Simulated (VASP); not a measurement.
Input of a VASP 6.6.1 run:

Contents of INCAR:

```
SYSTEM = SiMo3
ALGO = Normal
EDIFF = 1E-6
ENCUT = 520
GGA = PE
ISIF = 2
ISMEAR = -1
LASPH = .True.
LCHARG = .False.
LREAL = Auto
LWAVE = .False.
NBANDS = 106
NELM = 80
PREC = Accurate
SIGMA = 0.1
```

The input KPOINTS:

```
k-points
0
Gamma
  5 5 7
  0 0 0
```

File POSCAR:

```
SiMo3
1.0
   -4.8960407800     -4.8960407800      0.0000000000
   -4.8960407800      4.8960407800      0.0000000000
    0.0000000000      0.0000000000     -4.8960407800
Mo Si
12 4
Direct
    0.8750000000      0.8750000000      0.5000000000
    0.3750000000      0.3750000000      0.5000000000
    0.8750000000      0.6250000000      0.0000000000
    0.3750000000      0.1250000000      0.0000000000
    0.6250000000      0.6250000000      0.5000000000
    0.1250000000      0.1250000000      0.5000000000
    0.6250000000      0.8750000000      0.0000000000
    0.1250000000      0.3750000000      0.0000000000
    0.7500000000      0.2500000000      0.2500000000
    0.2500000000      0.7500000000      0.2500000000
    0.7500000000      0.2500000000      0.7500000000
    0.2500000000      0.7500000000      0.7500000000
    0.0000000000      0.0000000000      0.0000000000
    0.5000000000      0.5000000000      0.0000000000
    0.0000000000      0.5000000000      0.5000000000
    0.5000000000      0.0000000000      0.5000000000
```

Potentials or basis: VASP PAW PBE potentials, release 64 (Mo_sv, Si).

The run is started by

```bash
$ cat potpaw_PBE.64/Mo_sv/POTCAR potpaw_PBE.64/Si/POTCAR > POTCAR
$ mpirun -np 1 vasp_std > vasp.out
```

(1) What does it give for the band gap on the k mesh?

(2) Estimate the pressure.

Results:

(1) zero (bands 92 and 93 overlap by 1.28 eV).

(2) 2.0 GPa.

The PBE single point behind this (16 atoms in its input) took 10 min (wall time) on one MPI rank of AMD EPYC 9R45 (Zen 5). The host was shared with other jobs, which can slow a run.
